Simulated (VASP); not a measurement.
Input of a VASP 6.6.1 run:

Contents of INCAR:

```
PREC = Accurate ; ENCUT = 600
EDIFF = 1E-7 ; ISMEAR = 0
SIGMA = 0.01 ; LREAL = F
LASPH = T ; NELM = 80
ALGO = Normal ; ISIF = 3
LWAVE = F ; LCHARG = F
GGA = PE ; IBRION = 2
NSW = 80 ; EDIFFG = -0.001
```

The input KPOINTS:

```
Automatic mesh
0
Gamma
  6 6 6
```

POSCAR

```
LiCl
1.0
    2.0205536099      1.1665671706      7.1220712216
   -2.0205536099      1.1665671706      7.1220712216
    0.0000000000     -2.3331343412      7.1220712216
Li Cl
2 2
Direct
    0.8832005636      0.8832005636      0.8832005636
    0.1167994364      0.1167994364      0.1167994364
    0.2329510365      0.2329510365      0.2329510365
    0.7670489635      0.7670489635      0.7670489635
```

Potentials or basis: VASP PAW PBE potentials, release 64 (Li_sv, Cl).

Run with:

```sh
$ cat potpaw_PBE.64/Li_sv/POTCAR potpaw_PBE.64/Cl/POTCAR > POTCAR
$ mpirun -np 1 vasp_std > vasp.out
```

Problem. Predict the band gap on the k mesh.

Solution. 5.76 eV (least direct gap 5.76 eV).

Problem. Predict the relaxed cell.

Solution. a = 7.271 Å, b = 7.271 Å, c = 7.271 Å, α = 32.24°, β = 32.24°, γ = 32.24°.

Problem. What does it give for the relaxed volume?

Solution. 24.32 Å³/atom.

Problem. Predict the space group after relaxing (to 0.1 Å).

Solution. R-3m (No. 166).

Final structure:
```xyz
4
Lattice="2.0191 1.1657 6.8876 -2.0191 1.1657 6.8876 0.0000 -2.3315 6.8876" Properties=species:S:1:pos:R:3 pbc="T T T"
Li    0.0000    0.0000   18.2802
Li    0.0000    0.0000    2.3825
Cl    0.0000    0.0000    4.8600
Cl    0.0000    0.0000   15.8026
```

Caveat: the cutoff is under 1.25 times the usual one of these potentials, so pressure, stress and relaxed cells hold a basis-set (Pulay) error. A k mesh can miss the band edges.

Cost: the PBE cell relaxation behind this (4 atoms in its input) needed 17 min of wall time on one MPI rank of Intel Xeon 6975P-C (Granite Rapids). The host was shared, so the time is rough.
